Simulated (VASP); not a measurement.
# MgPbO2 (I4/mcm) in VASP: relaxation of cell and atoms with PBEsol

Aim: the relaxation of cell and atoms of MgPbO2 with PBEsol.

All numbers are computed with VASP 6.6.1; they aren't measurements. Logs are shortened: lines on timing, memory, paths and dates and some standing lists are left out, and cuts for length are marked.

## 1. The cell of the first run

It takes space group I4/mcm (No. 140, tetragonal). The conventional cell has a = 6.860 Å, b = 6.860 Å, c = 5.686 Å, α = 90.00°, β = 90.00°, γ = 90.00°. Mg (site symmetry 422) has 2 Mg at 2.84 Å and 8 O at 2.91 Å and 4 Pb at 3.43 Å within 3.7 Å. Pb (site symmetry -42m) has 4 O at 2.19 Å and 2 Pb at 2.84 Å within 2.9 Å. Within 3.0 Å of O (site symmetry m2m) lie 2 Pb at 2.19 Å and 4 Mg at 2.91 Å.

## 2. Relaxation of cell and atoms, PBEsol

Contents of INCAR:

```
SYSTEM = MgPbO2
PREC = Accurate
ENCUT = 600
EDIFF = 1E-7
ISMEAR = -1
SIGMA = 0.03
LREAL = .False.
LASPH = .True.
NELM = 120
ALGO = Normal
ISIF = 3
LWAVE = .False.
LCHARG = .False.
GGA = PS
IBRION = 2
NSW = 100
EDIFFG = -0.01
GGA_COMPAT = .False.
NELMIN = 4
```

Contents of KPOINTS:

```
Automatic mesh
0
Gamma
  6 6 6
  0 0 0
```

Contents of POSCAR:

```
MgPbO2
1.0
   -3.4298568100      3.4298568100      2.8430967200
    3.4298568100     -3.4298568100      2.8430967200
    3.4298568100      3.4298568100     -2.8430967200
Mg Pb O
2 2 4
Direct
    0.7500000000      0.7500000000      0.0000000000
    0.2500000000      0.2500000000      0.0000000000
    0.2500000000      0.7500000000      0.5000000000
    0.7500000000      0.2500000000      0.5000000000
    0.1722588400      0.6722588400      0.8445176800
    0.6722588400      0.8277411600      0.5000000000
    0.3277411600      0.1722588400      0.5000000000
    0.8277411600      0.3277411600      0.1554823200
```

Potentials or basis: VASP PAW PBE potentials, release 64 (Mg, Pb_d, O).

Command:

```
$ cat potpaw_PBE.64/Mg/POTCAR potpaw_PBE.64/Pb_d/POTCAR potpaw_PBE.64/O/POTCAR > POTCAR
$ mpirun -np 1 vasp_std > vasp.out
```

OUTCAR:

```text
SYSTEM = MgPbO2
   PREC = Accurate
   ENCUT = 600
   EDIFF = 1E-7
   ISMEAR = -1
   LREAL = .False.
   LASPH = .True.
   NELM = 120
   ISIF = 3
   GGA = PS
   IBRION = 2
   NSW = 100
   EDIFFG = -0.01
   NELMIN = 4

 ion  position               nearest neighbor table
   1  0.750  0.750  0.000-   2 2.84   2 2.84   4 3.43   4 3.43   3 3.43   3 3.43
   2  0.250  0.250  0.000-   1 2.84   1 2.84   4 3.43   3 3.43   4 3.43   3 3.43
   3  0.250  0.750  0.500-   6 2.19   7 2.19   8 2.19   5 2.19   4 2.84   4 2.84   1 3.43   2 3.43
                             1 3.43   2 3.43
   4  0.750  0.250  0.500-   6 2.19   7 2.19   5 2.19   8 2.19   3 2.84   3 2.84   1 3.43   1 3.43
                             2 3.43   2 3.43
   5  0.172  0.672  0.845-   4 2.19   3 2.19
   6  0.672  0.828  0.500-   3 2.19   4 2.19
   7  0.328  0.172  0.500-   3 2.19   4 2.19
   8  0.828  0.328  0.155-   3 2.19   4 2.19

  LATTYP: Found a body centered tetragonal cell.
 ALAT       =     6.8597136200
 C/A-ratio  =     0.8289257766

  Lattice vectors:

 A1 = (  -3.4298568100,   3.4298568100,   2.8430967200)
 A2 = (   3.4298568100,  -3.4298568100,   2.8430967200)
 A3 = (   3.4298568100,   3.4298568100,  -2.8430967200)

Analysis of symmetry for initial positions (statically):
=====================================================================
 Subroutine PRICEL returns:
 Original cell was already a primitive cell.

 Routine SETGRP: Setting up the symmetry group for a
 body centered tetragonal supercell.

 Subroutine GETGRP returns: Found 16 space group operations
 (whereof  8 operations were pure point group operations)
 out of a pool of 16 trial point group operations.

The static configuration has the point symmetry C_4h.
 The point group associated with its full space group is D_4h.

Analysis of symmetry for dynamics (positions and initial velocities):
=====================================================================
 Subroutine PRICEL returns:
 Original cell was already a primitive cell.

 Routine SETGRP: Setting up the symmetry group for a
 body centered tetragonal supercell.

 Subroutine GETGRP returns: Found 16 space group operations
 (whereof  8 operations were pure point group operations)
 out of a pool of 16 trial point group operations.

The dynamic configuration has the point symmetry C_4h.
 The point group associated with its full space group is D_4h.

 Subroutine INISYM returns: Found 16 space group operations
 (whereof  8 operations are pure point group operations),
 and found     1 'primitive' translations

----------------------------------------------------------------------------------------

                                     Primitive cell

  volume of cell :     133.7838

  direct lattice vectors                    reciprocal lattice vectors
    -3.429856810  3.429856810  2.843096720     0.000000000  0.145778680  0.175864576
     3.429856810 -3.429856810  2.843096720     0.145778680  0.000000000  0.175864576
     3.429856810  3.429856810 -2.843096720     0.145778680  0.145778680  0.000000000

  length of vectors
     5.622369112  5.622369112  5.622369112     0.228428923  0.228428923  0.206162187

  position of ions in fractional coordinates (direct lattice)
     0.750000000  0.750000000  0.000000000
     0.250000000  0.250000000  0.000000000
     0.250000000  0.750000000  0.500000000
     0.750000000  0.250000000  0.500000000
     0.172258840  0.672258840  0.844517680
     0.672258840  0.827741160  0.500000000
     0.327741160  0.172258840  0.500000000
     0.827741160  0.327741160  0.155482320

  ion indices of the primitive-cell ions
   primitive index   ion index
                 1           1
                 2           2
                 3           3
                 4           4
                 5           5
                 6           6
                 7           7
                 8           8

----------------------------------------------------------------------------------------

 KPOINTS: Automatic mesh

Automatic generation of k-mesh.
 Grid dimensions read from file:
 generate k-points for:    6    6    6

 Generating k-lattice:

  Cartesian coordinates                     Fractional coordinates (reciprocal lattice)
     0.000000000  0.024296447  0.029310763     0.166666667  0.000000000 -0.000000000
     0.024296447  0.000000000  0.029310763     0.000000000  0.166666667 -0.000000000
     0.024296447  0.024296447  0.000000000     0.000000000  0.000000000  0.166666667

  Length of vectors
     0.038071487  0.038071487  0.034360365

  Shift w.r.t. Gamma in fractional coordinates (k-lattice)
     0.000000000  0.000000000  0.000000000

 Subroutine IBZKPT returns following result:
 ===========================================

 Found     30 irreducible k-points:

 Following reciprocal coordinates:
            Coordinates               Weight
  0.000000  0.000000  0.000000      1.000000
  0.166667  0.000000 -0.000000      8.000000
  0.333333  0.000000 -0.000000      8.000000
  0.500000  0.000000 -0.000000      4.000000
  0.166667  0.166667 -0.000000      8.000000
  0.333333  0.166667 -0.000000     16.000000
[... 16 lines left out ...]
 -0.333333 -0.333333  0.166667      8.000000
 -0.166667 -0.333333  0.166667      8.000000
 [... further k-points ...]
   k-points           NKPTS =     30   k-points in BZ     NKDIM =     30   number of bands    NBANDS=     33
   number of dos      NEDOS =    301   number of ions     NIONS =      8
   total plane-waves  NPLWV = 110592
   dimension x,y,z NGX =    48 NGY =   48 NGZ =   48
   dimension x,y,z NGXF=    96 NGYF=   96 NGZF=   96
   ions per type =               2   2   4
   NGX,Y,Z   is equivalent  to a cutoff of  14.19, 14.19, 14.19 a.u.
   NGXF,Y,Z  is equivalent  to a cutoff of  28.39, 28.39, 28.39 a.u.
 SYSTEM =  MgPbO2
   PREC   = accura    normal or accurate (medium, high low for compatibility)
   ISTART =      0    job   : 0-new  1-cont  2-samecut
   ICHARG =      2    charge: 1-file 2-atom 10-const
   ISPIN  =      1    spin polarized calculation?
   LNONCOLLINEAR =      F non collinear calculations
   LSORBIT =      F    spin-orbit coupling
   LASPH  =      T    aspherical Exc in radial PAW
   ENCUT  =  600.0 eV  44.10 Ry    6.64 a.u.  11.23 11.23 11.23*2*pi/ulx,y,z
   NELM   =    120;   NELMIN=  4; NELMDL= -5     # of ELM steps
   EDIFF  = 0.1E-06   stopping-criterion for ELM
   LREAL  =      F    real-space projection
   EDIFFG = -.1E-01   stopping-criterion for IOM
   NSW    =    100    number of steps for IOM
   IBRION =      2    ionic relax: 0-MD 1-quasi-New 2-CG
   NFREE  =      1    steps in history (QN), initial steepest desc. (CG)
   ISIF   =      3    stress and relaxation
   ISYM   =      2    0-nonsym 1-usesym 2-fastsym
   POTIM  = 0.5000    time-step for ionic-motion
   TEBEG  =    0.0;   TEEND  =   0.0 temperature during run
   PSTRESS=    0.0 pullay stress
   NELECT =      56.0000    total number of electrons
   NUPDOWN=      -1.0000    fix difference up-down
   EMIN   =  10.00;   EMAX   =-10.00  energy-range for DOS
   EFERMI =   0.00;   METHOD = LEGACY
   ISMEAR =    -1;   SIGMA  =   0.03  broadening in eV -4-tet -1-fermi 0-gaus
   EFERMI_NEDOS =   21; number of points for ismear=-14 and -15
   IALGO  =     38    algorithm
   IMIX   =      4    mixing-type and parameters
     AMIX     =   0.40;   BMIX     =  1.00
     AMIX_MAG =   1.60;   BMIX_MAG =  1.00
  volume/ion in A,a.u.               =      16.72       112.85
  Fermi-wavevector in a.u.,A,eV,Ry     =   1.224625  2.314205 20.404730  1.499705
  Thomas-Fermi vector in A             =   2.359692
   LORBIT       =      0    0 simple, 1 ext, 2 COOP (PROOUT), +10 PAW based schemes
   GGA     = PS    functional components
   LHFCALC =     F    Hartree Fock is set to
   AEXX    =    0.0000 exact exchange contribution
   IVDW    =     0    specifies the selected vdW correction
   LEPSILON=     F    determine dielectric tensor
   LRPA    =     F    only Hartree local field effects (RPA)
 conjugate gradient relaxation of ions
 non-spin polarized calculation
  energy-cutoff  :      600.00
  volume of cell :      133.78
 maximum number of plane-waves:      4503
 NGX is ok and might be reduce to    48
   NGX = 23   NGY = 23   NGZ = 23

--------------------------------------- Ionic step        1  -------------------------------------------

 number of electron      56.0000017 magnetization

 Free energy of the ion-electron system (eV)
  ---------------------------------------------------
  ext. energy  EPLUGINS =         0.00000000
  ---------------------------------------------------
  free energy    TOTEN  =       -35.54498257 eV

  energy without entropy =      -35.52334448  energy(sigma->0) =      -35.53416352

 E-fermi :   5.1602     XC(G=0):  -9.9828

 val. band max:        5.1498885037   @ k =  -0.3333   0.1667   0.0000
 cond. band min:       5.1744011411   @ k =  -0.3333   0.5000   0.1667
 fundamental gap:      0.0245126374
 Fermi energy:         5.1602307846

 k-point     1 :       0.0000    0.0000    0.0000
  band No.  band energies     occupation
      1     -14.3105      2.00000
      2     -14.1764      2.00000
      3     -14.1764      2.00000
      4     -13.9150      2.00000
      5     -12.6128      2.00000
      6     -11.9982      2.00000
[... 853 lines left out ...]
     32       7.4636      0.00000
     33       9.0474      0.00000

 [... further k-points ...]

------------------------ aborting loop because EDIFF is reached ----------------------------------------

  FORCE on cell =-STRESS in cart. coord.  units (eV):
  Direction    XX          YY          ZZ          XY          YZ          ZX
  --------------------------------------------------------------------------------------
  -------------------------------------------------------------------------------------
  Total       -1.9968061     -1.9968061     16.3671789      0.0000000      0.0000000      0.0000000
  in kB      -23.9134852    -23.9134852    196.0111638      0.0000000      0.0000000      0.0000000
  external PRESSURE =      49.3947312 kB  Pullay stress =       0.0000000 kB
[... 107 lines left out ...]
  FREE ENERGIE OF THE ION-ELECTRON SYSTEM (eV)
  ---------------------------------------------------
  free  energy   TOTEN  =       -37.1828977398 eV

  energy  without entropy=      -37.1827771874  energy(sigma->0) =      -37.18283746

 E-fermi :   3.9743     XC(G=0):  -9.5904

 val. band max:        3.9557689251   @ k =   0.5000   0.5000   0.5000
 cond. band min:       4.0896443369   @ k =   0.3333   0.1667  -0.0000
 fundamental gap:      0.1338754118
 Fermi energy:         3.9742545791

 k-point     1 :       0.0000    0.0000    0.0000
  band No.  band energies     occupation
      1     -13.6936      2.00000
      2     -13.6694      2.00000
      3     -13.6694      2.00000
      4     -13.5075      2.00000
      5     -12.5402      2.00000
      6     -12.4662      2.00000
[... 853 lines left out ...]
     32       6.1439      0.00000
     33       7.5053      0.00000

 [... further k-points ...]

[... ionic steps 4 to 18 ...]

--------------------------------------- Ionic step       19  -------------------------------------------

 number of electron      56.0000006 magnetization

------------------------ aborting loop because EDIFF is reached ----------------------------------------

  FORCE on cell =-STRESS in cart. coord.  units (eV):
  Direction    XX          YY          ZZ          XY          YZ          ZX
  --------------------------------------------------------------------------------------
  -------------------------------------------------------------------------------------
  Total       -0.0039062     -0.0039062     -0.1159421      0.0000000     -0.0000000      0.0000000
  in kB       -0.0594349     -0.0594349     -1.7641173      0.0000000     -0.0000000      0.0000000
  external PRESSURE =      -0.6276624 kB  Pullay stress =       0.0000000 kB
[... 69 lines left out ...]
  energy  without entropy=      -40.8627937614  energy(sigma->0) =      -40.86279407

--------------------------------------- Ionic step       21  -------------------------------------------

 number of electron      56.0000005 magnetization

 Free energy of the ion-electron system (eV)
  ---------------------------------------------------
  ext. energy  EPLUGINS =         0.00000000
  ---------------------------------------------------
  free energy    TOTEN  =       -40.86282819 eV

  energy without entropy =      -40.86282754  energy(sigma->0) =      -40.86282787

 E-fermi :   7.2180     XC(G=0): -11.3004

 val. band max:        6.9263204390   @ k =   0.5000   0.5000   0.5000
 cond. band min:       7.5044359067   @ k =   0.0000   0.0000   0.0000
 fundamental gap:      0.5781154677
 Fermi energy:         7.2180433865

 k-point     1 :       0.0000    0.0000    0.0000
  band No.  band energies     occupation
      1     -11.6663      2.00000
      2     -11.0927      2.00000
      3     -11.0927      2.00000
      4     -11.0157      2.00000
      5     -10.1546      2.00000
      6      -9.6885      2.00000
[... 853 lines left out ...]
     32      10.6640      0.00000
     33      10.7774      0.00000

 [... further k-points ...]

------------------------ aborting loop because EDIFF is reached ----------------------------------------

  FORCE on cell =-STRESS in cart. coord.  units (eV):
  Direction    XX          YY          ZZ          XY          YZ          ZX
  --------------------------------------------------------------------------------------
  -------------------------------------------------------------------------------------
  Total        0.0384028      0.0384028      0.0157520      0.0000000     -0.0000000      0.0000000
  in kB        0.5848588      0.5848588      0.2398969      0.0000000     -0.0000000      0.0000000
  external PRESSURE =       0.4698715 kB  Pullay stress =       0.0000000 kB
[... 23 lines left out ...]
  FREE ENERGIE OF THE ION-ELECTRON SYSTEM (eV)
  ---------------------------------------------------
  free  energy   TOTEN  =       -40.8628281864 eV

  energy  without entropy=      -40.8628275436  energy(sigma->0) =      -40.86282787

 reached required accuracy - stopping structural energy minimisation
```

Run time: 41 min. Hardware: 1 thread of Oxide Virtual Turin-like, shared host; peak memory 0.42 GiB.

Results:

- Free energy: -40.8628 eV
- Relaxed volume: 13.15 Å³/atom
- Relaxed cell: a = 5.151 Å, b = 5.151 Å, c = 5.151 Å, α = 109.88°, β = 109.88°, γ = 108.65°
- Space group after relaxing (to 0.1 Å): P4/mmm (No. 123)
- Energy gained by relaxing: 664.7 meV/atom
- Ionic steps: 21
- Pressure after relaxing: 0.0 GPa
- Largest force after relaxing: 0.007 eV/Å
- Band gap on the k mesh: 0.58 eV (least direct gap 0.60 eV)

Forces in eV/Å, atoms in the order of the input:
```
Mg   0.000  0.000  0.000
Mg   0.000  0.000  0.000
Pb   0.000  0.000  0.000
Pb   0.000  0.000  0.000
O    0.005  0.005  0.000
O   -0.005  0.005  0.000
O    0.005 -0.005  0.000
O   -0.005 -0.005  0.000
```

Step by step:
| step | energy change (eV) | largest force (eV/Å) | pressure (GPa) | volume (Å³) |
| --- | --- | --- | --- | --- |
| 1 | 0.0000 | 1.6532 | 4.94 | 133.78 |
| 2 | -1.4936 | 1.4386 | -5.89 | 143.47 |
| 3 | -1.6379 | 0.7552 | -11.56 | 150.14 |
| 4 | -1.6857 | 1.0163 | -9.56 | 147.53 |
| 5 | -2.7525 | 1.0321 | -9.98 | 135.41 |
| 6 | -3.0250 | 0.9821 | -9.31 | 128.30 |
| 7 | -4.1697 | 1.6130 | 3.81 | 107.94 |
| 8 | -4.1899 | 1.7197 | 6.98 | 105.00 |
| 9 | -4.9610 | 0.9807 | 5.06 | 103.43 |
| 10 | -5.1091 | 0.5222 | 4.94 | 102.23 |
| 11 | -5.2675 | 0.1814 | -2.94 | 108.22 |
| 12 | -5.2745 | 0.2279 | -1.71 | 107.12 |
| 13 | -5.2990 | 0.1811 | -0.30 | 105.64 |
| 14 | -5.3002 | 0.1665 | 0.12 | 105.23 |
| 15 | -5.3107 | 0.1120 | 0.49 | 104.87 |
| 16 | -5.3141 | 0.0558 | 0.90 | 104.50 |
| 17 | -5.3170 | 0.0034 | -0.49 | 105.69 |
| 18 | -5.3175 | 0.0172 | -0.11 | 105.36 |
| 19 | -5.3178 | 0.0087 | -0.06 | 105.30 |
| 20 | -5.3178 | 0.0097 | -0.07 | 105.31 |
| 21 | -5.3178 | 0.0066 | 0.05 | 105.20 |

Final structure:
```
CELL_PARAMETERS angstrom
-2.95892 2.95892 3.00397
2.95892 -2.95892 3.00397
2.95892 2.95892 -3.00397
ATOMIC_POSITIONS crystal
Mg 0.75000 0.75000 0.00000
Mg 0.25000 0.25000 0.00000
Pb 0.25000 0.75000 0.50000
Pb 0.75000 0.25000 0.50000
O 0.24980 0.74980 0.99959
O 0.74980 0.75020 0.50000
O 0.25020 0.24980 0.50000
O 0.75020 0.25020 0.00041
```

Caveat: the volume moved by over 15 % at a fixed basis, so the end points are rough; the PAW data sets were made with another functional, which shifts forces and pressure a little; spin-orbit coupling is left out, which moves the levels of the heavy elements. A k mesh can miss the band edges.
